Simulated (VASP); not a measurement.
# Fe (Im-3m) in VASP: phonons with PBE+U

Aim: the phonons of Fe with PBE+U.

Everything below comes from runs of VASP 6.6.1. Logs are shortened: lines on timing, memory, paths and dates and some standing lists are left out, and cuts for length are marked.

## (1) The cell of the first run

The structure is cubic, space group Im-3m (No. 229). The conventional cell has a = 2.830 Å, b = 2.830 Å, c = 2.830 Å, α = 90.00°, β = 90.00°, γ = 90.00°. Within 3.2 Å of Fe (site symmetry m-3m) lie 14 Fe at 2.45 to 2.83 Å.

## (2) Phonons, PBE+U, collinear spin, ferromagnetic start

INCAR

```
PREC = Accurate
ENCUT = 600
EDIFF = 1E-8
ISMEAR = -1
SIGMA = 0.1
LREAL = False
LASPH = True
NELM = 200
ALGO = Normal
ISIF = 2
LWAVE = False
LCHARG = False
ISPIN = 2
MAGMOM = 2
LORBIT = 11
LMAXMIX = 4
LDAU = True
LDAUTYPE = 2
LDAUL = 2
LDAUU = 2
LDAUJ = 0
LDAUPRINT = 1
GGA = PE
IBRION = 6
NFREE = 2
POTIM = 0.015
NSW = 1
GGA_COMPAT = False
```

KPOINTS

```
Automatic mesh
0
Gamma
  8 8 8
```

POSCAR

```
Fe
1.0
   -1.4150000000      1.4150000000      1.4150000000
    1.4150000000     -1.4150000000      1.4150000000
    1.4150000000      1.4150000000     -1.4150000000
Fe
1
Direct
    0.0000000000      0.0000000000      0.0000000000
```

Potentials or basis: VASP PAW PBE potentials, release 64 (Fe).

Launch:

```
$ cat potpaw_PBE.64/Fe/POTCAR > POTCAR
$ mpirun -np 1 vasp_std > vasp.out
```

OUTCAR:

```text
PREC = Accurate
   ENCUT = 600
   EDIFF = 1E-8
   ISMEAR = -1
   LREAL = False
   LASPH = True
   NELM = 200
   ISIF = 2
   ISPIN = 2
   LORBIT = 11
   GGA = PE
   IBRION = 6
   NFREE = 2
   POTIM = 0.015
   NSW = 1

 ion  position               nearest neighbor table
   1  0.000  0.000  0.000-

  LATTYP: Found a body centered cubic cell.
 ALAT       =     2.8300000000

  Lattice vectors:

 A1 = (  -1.4150000000,   1.4150000000,   1.4150000000)
 A2 = (   1.4150000000,  -1.4150000000,   1.4150000000)
 A3 = (   1.4150000000,   1.4150000000,  -1.4150000000)

Analysis of symmetry for initial positions (statically):
=====================================================================
 Subroutine PRICEL returns:
 Original cell was already a primitive cell.

 Routine SETGRP: Setting up the symmetry group for a
 body centered cubic supercell.

 Subroutine GETGRP returns: Found 48 space group operations
 (whereof 48 operations were pure point group operations)
 out of a pool of 48 trial point group operations.

The static configuration has the point symmetry O_h .

Analysis of symmetry for dynamics (positions and initial velocities):
=====================================================================
 Subroutine PRICEL returns:
 Original cell was already a primitive cell.

 Routine SETGRP: Setting up the symmetry group for a
 body centered cubic supercell.

 Subroutine GETGRP returns: Found 48 space group operations
 (whereof 48 operations were pure point group operations)
 out of a pool of 48 trial point group operations.

The dynamic configuration has the point symmetry O_h .

Analysis of structural, dynamic, and magnetic symmetry:
=====================================================================
 Subroutine PRICEL returns:
 Original cell was already a primitive cell.

 Routine SETGRP: Setting up the symmetry group for a
 body centered cubic supercell.

 Subroutine GETGRP returns: Found 48 space group operations
 (whereof 48 operations were pure point group operations)
 out of a pool of 48 trial point group operations.

The overall configuration has the point symmetry O_h .

 Subroutine INISYM returns: Found 48 space group operations
 (whereof 48 operations are pure point group operations),
 and found     1 'primitive' translations

----------------------------------------------------------------------------------------

                                     Primitive cell

  volume of cell :      11.3326

  direct lattice vectors                    reciprocal lattice vectors
    -1.415000000  1.415000000  1.415000000     0.000000000  0.353356890  0.353356890
     1.415000000 -1.415000000  1.415000000     0.353356890  0.000000000  0.353356890
     1.415000000  1.415000000 -1.415000000     0.353356890  0.353356890  0.000000000

  length of vectors
     2.450851893  2.450851893  2.450851893     0.499722107  0.499722107  0.499722107

  position of ions in fractional coordinates (direct lattice)
     0.000000000  0.000000000  0.000000000

  ion indices of the primitive-cell ions
   primitive index   ion index
                 1           1

----------------------------------------------------------------------------------------

 KPOINTS: Automatic mesh

Automatic generation of k-mesh.
 Grid dimensions read from file:
 generate k-points for:    8    8    8

 Generating k-lattice:
[... 95 lines left out ...]
   LEPSILON=     F    determine dielectric tensor
   LRPA    =     F    only Hartree local field effects (RPA)
 finite differences with symmetry
 spin polarized calculation
  energy-cutoff  :      600.00
  volume of cell :       11.33
 maximum number of plane-waves:       386
   NGX =  9   NGY =  9   NGZ =  9

--------------------------------------- Ionic step        1  -------------------------------------------

 number of electron       8.0000006 magnetization       2.6437254

 Free energy of the ion-electron system (eV)
  ---------------------------------------------------
  ext. energy  EPLUGINS =         0.00000000
  ---------------------------------------------------
  free energy    TOTEN  =        -6.62091799 eV

  energy without entropy =       -6.59062840  energy(sigma->0) =       -6.60577319

------------------------ aborting loop because EDIFF is reached ----------------------------------------

  FORCE on cell =-STRESS in cart. coord.  units (eV):
  Direction    XX          YY          ZZ          XY          YZ          ZX
  --------------------------------------------------------------------------------------
  -------------------------------------------------------------------------------------
  Total        0.9356824      0.9356824      0.9356824      0.0000000      0.0000000     -0.0000000
  in kB      132.2847337    132.2847337    132.2847337      0.0000000      0.0000000     -0.0000000
  external PRESSURE =     132.2847337 kB  Pullay stress =       0.0000000 kB
[... 51 lines left out ...]
  FREE ENERGIE OF THE ION-ELECTRON SYSTEM (eV)
  ---------------------------------------------------
  free  energy   TOTEN  =        -6.6209150811 eV

  energy  without entropy=       -6.5906255049  energy(sigma->0) =       -6.60577029

atom =   1  type =  1  l = 2

 onsite density matrix

spin component  1

  0.9059  0.0000  0.0000  0.0000 -0.0000
  0.0000  0.9059 -0.0000 -0.0000  0.0000
  0.0000 -0.0000  0.9163  0.0000  0.0000
  0.0000 -0.0000  0.0000  0.9059  0.0000
 -0.0000  0.0000  0.0000  0.0000  0.9163

spin component  2

  0.4161 -0.0000 -0.0000 -0.0000 -0.0000
 -0.0000  0.4161  0.0000  0.0000  0.0000
 -0.0000  0.0000  0.2473  0.0000  0.0000
 -0.0000  0.0000  0.0000  0.4161  0.0000
 -0.0000  0.0000  0.0000  0.0000  0.2473

 occupancies and eigenvectors

  o =  0.2473  v =  0.0000  0.0000  0.0000  0.0000  0.0000  0.0000 -0.0000  0.9937 -0.0000 -0.1121      0.0000  0.0000  0.0000  0.0000  0.0000  0.0000  0.0000  0.0000  0.0000  0.0000
  o =  0.2473  v =  0.0000  0.0000  0.0000  0.0000  0.0000  0.0000 -0.0000  0.1121  0.0000  0.9937      0.0000  0.0000  0.0000  0.0000  0.0000  0.0000  0.0000  0.0000  0.0000  0.0000
  o =  0.4161  v =  0.0000  0.0000  0.0000  0.0000  0.0000  0.0000  1.0000  0.0000  0.0027  0.0000      0.0000  0.0000  0.0000  0.0000  0.0000  0.0000  0.0000  0.0000  0.0000  0.0000
  o =  0.4161  v =  0.0000  0.0000  0.0000  0.0000  0.0000  0.0000  0.0027 -0.0000 -1.0000  0.0000      0.0000  0.0000  0.0000  0.0000  0.0000  0.0000  0.0000  0.0000  0.0000  0.0000
  o =  0.4161  v =  0.0000  0.0000  0.0000  0.0000  0.0000  1.0000  0.0000  0.0000  0.0000  0.0000      0.0000  0.0000  0.0000  0.0000  0.0000  0.0000  0.0000  0.0000  0.0000  0.0000
  o =  0.9059  v =  0.0000 -0.9647  0.0000 -0.2634  0.0000  0.0000  0.0000  0.0000  0.0000  0.0000      0.0000  0.0000  0.0000  0.0000  0.0000  0.0000  0.0000  0.0000  0.0000  0.0000
  o =  0.9059  v =  0.0000 -0.2634 -0.0000  0.9647  0.0000  0.0000  0.0000  0.0000  0.0000  0.0000      0.0000  0.0000  0.0000  0.0000  0.0000  0.0000  0.0000  0.0000  0.0000  0.0000
  o =  0.9059  v =  1.0000  0.0000  0.0000  0.0000  0.0000  0.0000  0.0000  0.0000  0.0000  0.0000      0.0000  0.0000  0.0000  0.0000  0.0000  0.0000  0.0000  0.0000  0.0000  0.0000
  o =  0.9163  v =  0.0000  0.0000  0.9895  0.0000 -0.1442  0.0000  0.0000  0.0000  0.0000  0.0000      0.0000  0.0000  0.0000  0.0000  0.0000  0.0000  0.0000  0.0000  0.0000  0.0000
  o =  0.9163  v =  0.0000  0.0000  0.1442 -0.0000  0.9895  0.0000  0.0000  0.0000  0.0000  0.0000      0.0000  0.0000  0.0000  0.0000  0.0000  0.0000  0.0000  0.0000  0.0000  0.0000

--------------------------------------- Ionic step        3  -------------------------------------------

 number of electron       8.0000003 magnetization       2.6437264

 Free energy of the ion-electron system (eV)
  ---------------------------------------------------
  ext. energy  EPLUGINS =         0.00000000
  ---------------------------------------------------
  free energy    TOTEN  =        -6.62091508 eV

  energy without entropy =       -6.59062551  energy(sigma->0) =       -6.60577030

 E-fermi :   5.8503     XC(G=0): -13.0914

 val. band max:        5.8199146928   @ k =  -0.2500   0.2500   0.1250
 cond. band min:       5.8805801547   @ k =   0.1250   0.0000   0.0000
 fundamental gap:      0.0606654619
 Fermi energy:         5.8503039720

 spin component 1

 k-point     1 :       0.0000    0.0000    0.0000
  band No.  band energies     occupation
      1      -2.5543      1.00000
      2       2.6581      1.00000
      3       2.6581      1.00000
      4       2.6581      1.00000
      5       3.9663      1.00000
      6       3.9663      1.00000
      7      30.9783      0.00000
      8      30.9783      0.00000
      9      30.9783      0.00000
[... 596 lines left out ...]
  FREE ENERGIE OF THE ION-ELECTRON SYSTEM (eV)
  ---------------------------------------------------
  free  energy   TOTEN  =        -6.6209150833 eV

  energy  without entropy=       -6.5906255099  energy(sigma->0) =       -6.60577030

 INTERNAL STRAIN TENSORS FROM DISPLACED ATOMS
 ============================================

 INTERNAL STRAIN TENSOR FOR ION    1 for displacements in x,y,z  (eV/Angst):
          X           Y           Z          XY          YZ          ZX
  --------------------------------------------------------------------------------
  x     0.00000     0.00000     0.00000     0.00000     0.00000     0.00000
  y     0.00000     0.00000     0.00000     0.00000     0.00000     0.00000
  z     0.00000     0.00000     0.00000     0.00000     0.00000     0.00000

 Eigenvectors and eigenvalues of the dynamical matrix
 ----------------------------------------------------

   1 f/i=    0.000000 THz     0.000000 2PiTHz    0.000000 cm-1     0.000000 meV
             X         Y         Z           dx          dy          dz
      0.000000  0.000000  0.000000     0.707107   -0.707107    0.000000

   2 f/i=    0.000000 THz     0.000000 2PiTHz    0.000000 cm-1     0.000000 meV
             X         Y         Z           dx          dy          dz
      0.000000  0.000000  0.000000    -0.707107   -0.707107    0.000000

   3 f/i=    0.000000 THz     0.000000 2PiTHz    0.000000 cm-1     0.000000 meV
             X         Y         Z           dx          dy          dz
      0.000000  0.000000  0.000000     0.000000    0.000000    1.000000

 ELASTIC MODULI CONTR FROM IONIC RELAXATION (kBar)
 Direction    XX          YY          ZZ          XY          YZ          ZX
 --------------------------------------------------------------------------------
 XX           0.0000      0.0000      0.0000      0.0000      0.0000      0.0000
 YY           0.0000      0.0000      0.0000      0.0000      0.0000      0.0000
 ZZ           0.0000      0.0000      0.0000      0.0000      0.0000      0.0000
 XY           0.0000      0.0000      0.0000      0.0000      0.0000      0.0000
 YZ           0.0000      0.0000      0.0000      0.0000      0.0000      0.0000
 ZX           0.0000      0.0000      0.0000      0.0000      0.0000      0.0000
 --------------------------------------------------------------------------------

 total charge

# of ion       s       p       d       tot
------------------------------------------
    1        0.491   0.542   6.266   7.298

 magnetization (x)

# of ion       s       p       d       tot
------------------------------------------
    1       -0.025  -0.096   2.809   2.689
```

It took 44 s on 1 thread of Intel Xeon 8481C, shared host; peak memory 0.14 GiB.

Results:

* Net moment: 2.64 μB per cell
* Site moments: Fe +2.69 μB
* Valence electrons inside the program's atomic spheres: Fe 7.30

Eigenvalues of the final occupation matrices:
```tsv
site	spin	trace	eigenvalues
site 1 d	1	4.55	0.91 0.91 0.91 0.92 0.92
site 1 d	2	1.74	0.25 0.25 0.42 0.42 0.42
```

Caveat: the k points lie up to 0.39 Å⁻¹ apart; the cell stands under pressure or tension, which shifts response properties; the U is typed as a test and isn't derived for this compound. The state reached can hang on the start; a lower one may exist.
